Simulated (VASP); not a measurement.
Wanted: the native input for a VASP 6.6.1 run.

```yaml
Task: single point
Functional: PBEsol
Potentials_or_basis: VASP PAW PBE potentials, release 64 (H, Cl)
Cutoff: 500 eV
k_mesh: 8 × 8 × 8
Occupations: gaussian, width 0.01 eV
Spin: no spin polarisation
Dipole_correction: no
Further_INCAR_settings: ALGO = Normal; EDIFF = 1e-06; NBANDS = 11
```

The structure of HCl lies in POSCAR:

```
HCl
1.0
   -1.4582531968      1.4582532470      2.0826404211
    1.4582531968     -1.4582532470      2.0826404211
    1.4582531968      1.4582532470     -2.0826404211
H Cl
1 1
Direct
    0.6770682006      0.6770682006      0.0000000000
    0.9909317994      0.9909317994      0.0000000000
```

The input as run:

INCAR

```
PREC = Accurate ; ENCUT = 500
EDIFF = 1E-6 ; ISMEAR = 0
SIGMA = 0.01 ; LREAL = False
LASPH = True ; NELM = 120
ALGO = Normal ; ISIF = 2
LWAVE = False ; LCHARG = False
GGA = PS ; NBANDS = 11
GGA_COMPAT = False
```

KPOINTS

```
regular mesh
0
Gamma
  8 8 8
```

Potentials or basis: VASP PAW PBE potentials, release 64 (H, Cl).

Command:

```bash
$ cat potpaw_PBE.64/H/POTCAR potpaw_PBE.64/Cl/POTCAR > POTCAR
$ mpirun -np 1 vasp_std > vasp.out
```

It gave:

```
Pressure               : 41.4 GPa
Largest force          : 0.095 eV/Å
Band gap on the k mesh : 0.77 eV (least direct gap 3.62 eV)
```

Caveat: the cell stands under pressure; semilocal functionals underestimate gaps, and a narrow one can read as zero; this functional lacks dispersion, which holds the molecules together, so the pressure and a relaxed volume are unreliable; the PAW data sets were made with another functional, which shifts forces and pressure a little.

Wall time 9.9 s on 1 thread of Intel Xeon 8481C, with other jobs on the host, peak memory 0.13 GiB.
